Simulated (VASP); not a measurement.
SnH2:

```
CELL_PARAMETERS angstrom
0.00000 2.65451 2.65451
2.65451 0.00000 2.65451
2.65451 2.65451 0.00000
ATOMIC_POSITIONS crystal
Sn 0.00000 0.00000 0.00000
H 0.25000 0.25000 0.25000
H 0.75000 0.75000 0.75000
```

Program: VASP 6.6.1. Alike in all runs: task single point; potentials or basis VASP PAW PBE potentials, release 64 (Sn_d, H); no spin polarisation; cell as given.

Problem. Order these runs on this cell by their pressure, lowest first.
A. level PBE; k mesh 4 × 4 × 4; cutoff (eV) 500; smearing fermi-dirac 0.02 eV
B. level r2SCAN50; k mesh 4 × 4 × 4; cutoff (eV) 440; smearing fermi-dirac 0.02 eV; grid for exact exchange (PRECFOCK) Normal; share of exact exchange 0.5
C. level PBE; k mesh 6 × 6 × 6; cutoff (eV) 500; smearing methfessel-paxton 0.2 eV

Solution. B (-3.5 GPa), A (-0.3 GPa), C (1.5 GPa).

Caveats: some runs use coarse meshes; the structure was generated, so it needn't be the stable form of SnH2; the PAW data sets were made with another functional, which shifts forces and pressure a little (at least some runs).

Wall time of the runs with 3 atoms in the input: PBE single point (2 runs), 6.7 to 9.6 s each; r2SCAN50 single point, 5 min. They ran on one MPI rank of Intel Xeon 8481C. Launch command: `mpirun -np 1 vasp_std > vasp.out`. This isn't a like-for-like benchmark. The hosts were shared with other jobs.
